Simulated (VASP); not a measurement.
Here is a VASP 6.6.1 calculation.

File INCAR:

```
SYSTEM = Hf36N
  PREC = Accurate
  ENCUT = 520
  EDIFF = 1E-6
  ISMEAR = 1
  SIGMA = 0.1
  LREAL = Auto
  LASPH = .True.
  NELM = 60
  ALGO = Normal
  ISIF = 2
  LWAVE = .False.
  LCHARG = .True.
  GGA = PE
  LELF = .True.
  LVHAR = .True.
  NBANDS = 206
  LUSENCCL = .False.
```

The input KPOINTS:

```
Automatic mesh
0
Gamma
  2 2 2
  0 0 0
```

The input POSCAR:

```
Hf36N
1.0
    9.6169400400      0.0000000000      0.0000000000
   -4.8084700200      8.3285143800      0.0000000000
    0.0000000000      0.0000000000     10.1215442000
Hf N
36 1
Direct
    0.1132689967      0.2228411834      0.1238188536
    0.2226888357      0.1131476704      0.3769013823
    0.1094724444      0.2210293356      0.6257596543
    0.2210090204      0.1094638201      0.8747831186
    0.1098184673      0.5553655537      0.1231716204
    0.2225753571      0.4421223080      0.3769057295
    0.1099811021      0.5555200830      0.6246869919
    0.2211632541      0.4439941905      0.8748644303
    0.1097912077      0.8869591458      0.1233459021
    0.2205889439      0.7764982691      0.3757375283
    0.1099094340      0.8871034692      0.6245196262
    0.2221275967      0.7774973668      0.8750526427
    0.4424202658      0.2229979940      0.1236613678
    0.5552758987      0.1098278706      0.3772782023
    0.4442346953      0.2213522023      0.6259026167
    0.5553562741      0.1097315750      0.8760722499
    0.4425154305      0.5521162347      0.1237755796
    0.5519827575      0.4421730974      0.3769352704
    0.4440429775      0.5556567221      0.6257134163
    0.5558625567      0.4444398882      0.8748025820
    0.4444161088      0.8885791226      0.1249608731
    0.5555048740      0.7783344909      0.3773483497
    0.4432037805      0.8880484157      0.6255292547
    0.5550361898      0.7781399784      0.8760491309
    0.7766553945      0.2211277925      0.1248990248
    0.8864558967      0.1094144716      0.3773009261
    0.7772063593      0.2218031831      0.6256553224
    0.8871094527      0.1099922457      0.8762297358
    0.7786907388      0.5556225023      0.1233568688
    0.8886448813      0.4442476570      0.3756890179
    0.7782184650      0.5554869439      0.6243201507
    0.8878550614      0.4433944437      0.8748107823
    0.7765981774      0.8881134933      0.1247767114
    0.8882132600      0.7768056468      0.3757151009
    0.7771912375      0.8881568384      0.6258775217
    0.8880969744      0.7771179474      0.8748807321
    0.3327020984      0.3326682135      0.2503867937
```

Potentials or basis: VASP PAW PBE potentials, release 64 (Hf_pv, N).

Command:

```bash
$ cat potpaw_PBE.64/Hf_pv/POTCAR potpaw_PBE.64/N/POTCAR > POTCAR
$ mpirun -np 1 vasp_std > vasp.out
```

Question: What does it give for the pressure?

Answer: 0.2 GPa.

Question: Predict the band gap on the k mesh.

Answer: Zero (an odd number of electrons rules out a gap without spin polarisation).

Question: What does it give for the largest force?

Answer: 0.074 eV/Å.

Stress tensor (GPa, compression positive):
```
-0.26 -0.01 -0.01
-0.01 -0.24  0.00
-0.01  0.00  1.15
```

Caveat: the k points lie up to 0.38 Å⁻¹ apart, too coarse for converged energies and pressures of a metal; spin-orbit coupling is left out, which moves the levels of the heavy elements.

The PBE single point behind this (37 atoms in its input) took 8 min on one NVIDIA H100 GPU, with one MPI rank of AMD EPYC 7R13 (Zen 3). The host and GPU were shared with other jobs, which can slow a run.
